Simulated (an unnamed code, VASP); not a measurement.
**Two plane-wave programs on InAs**

The input INCAR:

```
PREC     = Accurate       # precision mode
ENCUT    = 400            # plane-wave cutoff, eV
EDIFF    = 1E-6           # SCF threshold, eV
ISMEAR   = 0              # smearing method
SIGMA    = 0.05           # smearing width, eV
LREAL    = F              # projectors in reciprocal space
LASPH    = T              # aspherical terms in the spheres
NELM     = 120            # most SCF steps
ALGO     = Normal         # electronic algorithm
ISIF     = 2              # what is computed and relaxed
LWAVE    = F              # write WAVECAR
LCHARG   = T              # write CHGCAR
LDIPOL   = T            
IDIPOL   = 3            
DIPOL    = 0.5 0.5 0.380
GGA      = PE             # functional
IVDW     = 12             # dispersion correction
LELF     = T              # ELF
LVHAR    = T            
LVACPOTAV= T            
NBANDS   = 26             # bands
GGA_COMPAT= F            
NELMDL   = -8
```

Contents of KPOINTS:

```
Automatic mesh
0
Gamma
  6 6 1
```

POSCAR

```
InAs
1.0
    4.3353559979      0.0000000000      0.0000000000
   -2.1676779990      3.7545284287      0.0000000000
    0.0000000000      0.0000000000     18.8390615430
In As
2 2
Direct
    0.3333333333      0.6666666667      0.2744048986
    0.4444444444      0.5555555556      0.5201459489
    0.6666666667      0.3333333333      0.2388654015
    0.7777777778      0.2222222222      0.4846064519
```

Input for the unnamed code:

```yaml
crystal:
  lattice:
    - [4.3353559979, 0.0, 0.0]
    - [-2.167677999, 3.7545284287, 0.0]
    - [0.0, 0.0, 18.839061543]
  atoms:
    - { symbol: In, position: [0.3333333333, 0.6666666667, 0.2744048986] }
    - { symbol: As, position: [0.6666666667, 0.3333333333, 0.2388654015] }
    - { symbol: In, position: [0.4444444444, 0.5555555556, 0.5201459489] }
    - { symbol: As, position: [0.7777777778, 0.2222222222, 0.4846064519] }
basis:
  ecutwfc: 420
kpoints:
  mp_grid: { grid: [6, 6, 1] }
hamiltonian:
  xc: pbe
  pseudopotentials: { kind: paw, paw: { folder: soft_1 } }
  dispersion: d3bj
scf:
  occupations: { method: gaussian, width: 0.05 }
output:
  forces: true
  eigenvalues: true
efield:
  axis: 3
  dipole_correction: true
  ramp_width: 0.04
```

Alike in both runs: task single point; functional PBE; dispersion D3(BJ); k mesh 6 × 6 × 1; occupations gaussian, width 0.05 eV; no spin polarisation.

|  | VASP | unnamed code |
| --- | --- | --- |
| version | VASP 6.6.1 | unnamed code |
| potentials or method | VASP PAW PBE potentials, release 64 (In_d, As), cutoff 400 eV | scalar-relativistic, plane waves, PAW |
| valence electrons in the cell | 36 | 56 |

|  | VASP | unnamed code | unnamed code less VASP |
| --- | --- | --- | --- |
| gap on the k mesh at the Fermi level (eV) | 0.11 | 0.11 | +0.004 |
| least direct gap on the mesh (eV) | 0.12 | 0.13 | +0.001 |
| rms of the force components (eV/Å) | 0.044 | 0.043 | -0.0011 |

VASP's potentials hold 36 valence electrons a cell and the unnamed code's 56, so a difference there can come from the potentials and not from the codes.

Time and hardware:

- unnamed code: 10 s of wall time on 1 thread of an Intel Xeon Platinum 8488C (Sapphire Rapids), started by `dft run input.yaml --threads 1 --pin off --max-ram 3072MiB --backend cpu --events-out ev --progress --plain --runs-dir out`.

Each time is that of a single run on a host shared with other jobs, which can slow it. A run may also have computed things that aren't shown. The unnamed code was a development build. These times show the scale of the cost.
